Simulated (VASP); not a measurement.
Input of a VASP 6.6.1 run:

INCAR

```
PREC = Accurate
ENCUT = 520
EDIFF = 1E-6
ISMEAR = 0
SIGMA = 0.05
LREAL = False
LASPH = True
NELM = 150
ALGO = Normal
ISIF = 2
LWAVE = False
LCHARG = False
ISPIN = 2
MAGMOM = 0 0 0 1
LORBIT = 11
LMAXMIX = 4
LDIPOL = True
IDIPOL = 3
DIPOL = 0.5 0.5 0.323
GGA = PE
IVDW = 12
NBANDS = 24
```

The input KPOINTS:

```
regular mesh
0
Gamma
  9 9 1
```

File POSCAR:

```
HfHSeS
1.0
    3.6754652049      0.0000000000      0.0000000000
   -1.8377326025      3.1830462382      0.0000000000
    0.0000000000      0.0000000000     20.0358552309
Hf S Se H
1 1 1 1
Direct
    0.0000000000      0.0000000000      0.2812299156
    0.3333333333      0.6666666667      0.3511632096
    0.6666666667      0.3333333333      0.1996420893
    0.3333333333      0.8333333333      0.4609663588
```

Potentials or basis: VASP PAW PBE potentials, release 64 (Hf_pv, S, Se, H).

Command:

```sh
$ cat potpaw_PBE.64/Hf_pv/POTCAR potpaw_PBE.64/S/POTCAR potpaw_PBE.64/Se/POTCAR potpaw_PBE.64/H/POTCAR > POTCAR
$ mpirun -np 1 vasp_std > vasp.out
```

(1) Predict the dispersion energy per atom.

(2) What does it give for the band gap on the k mesh?

(3) Estimate the site moments.

(4) What does it give for the net moment?

Results:

(1) -0.199 eV.

(2) 0.62 eV, indirect (least direct gap 1.17 eV).

(3) Hf +0.07; S +0.01; Se +0.02; H +0.34 μB.

(4) 1.00 μB per cell.

Caveat: spin-orbit coupling is left out, which moves the levels of the heavy elements.

Timing: the PBE+D3(BJ) single point behind this (4 atoms in its input) needed 13 min of wall time on one MPI rank of Intel Xeon Platinum 8259CL (Skylake/Cascade Lake). The host was shared with other jobs, which can slow a run.
